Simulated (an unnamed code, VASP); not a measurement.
# One calculation of HfO2, two programs

```
CELL_PARAMETERS angstrom
3.58737 0.00000 0.00000
0.00000 3.58737 0.00000
0.00000 0.00000 5.21220
ATOMIC_POSITIONS crystal
Hf 0.50000 0.50000 0.50000
Hf 0.00000 0.00000 0.00000
O 0.00000 0.50000 0.69744
O 0.50000 0.00000 0.80256
O 0.50000 0.00000 0.30256
O 0.00000 0.50000 0.19744
```

Alike in both runs: functional PBE; dispersion D3(BJ); k mesh 6 × 6 × 6; occupations gaussian, width 0.02 eV; no spin polarisation.

The unnamed code relaxed the structure, and its values are those at the end. VASP's run is a single point on that final structure, the one shown.

```csv
,VASP,unnamed code
version,VASP 6.6.1,unnamed code
potentials or method,"VASP PAW PBE potentials, release 64 (Hf_pv, O)","scalar-relativistic, plane waves, PAW"
plane-wave cutoff (eV),520,420
valence electrons in the cell,44,76
```

The unnamed code gave:

| Quantity | Value |
| --- | --- |
| gap on the k mesh at the Fermi level (eV) | 4.67 |
| least direct gap on the mesh (eV) | 4.74 |
| pressure (GPa) | 0.0 |
| rms of the force components (eV/Å) | 0.000 |

What did VASP give for the same quantities?

gap on the k mesh at the Fermi level (eV): 4.65; least direct gap on the mesh (eV): 4.73; pressure (GPa): -3.3; rms of the force components (eV/Å): 0.021.

VASP's potentials hold 44 valence electrons a cell and the unnamed code's 76, so a difference there can come from the potentials and not from the codes.

Spin-orbit coupling is off throughout.

Time and hardware:

- unnamed code: 9.7 s of wall time on 4 threads of an Intel Xeon 6975P-C (Granite Rapids), started by `dft run input.yaml --threads 4 --pin off --max-ram 10240MiB --backend cpu --events-out ev --progress --plain --runs-dir out`.

Each time is that of a single run on a shared host, so it is rough. The unnamed code's time covers its whole relaxation, of 9 steps. The unnamed code was a development build. These times show the scale of the cost.
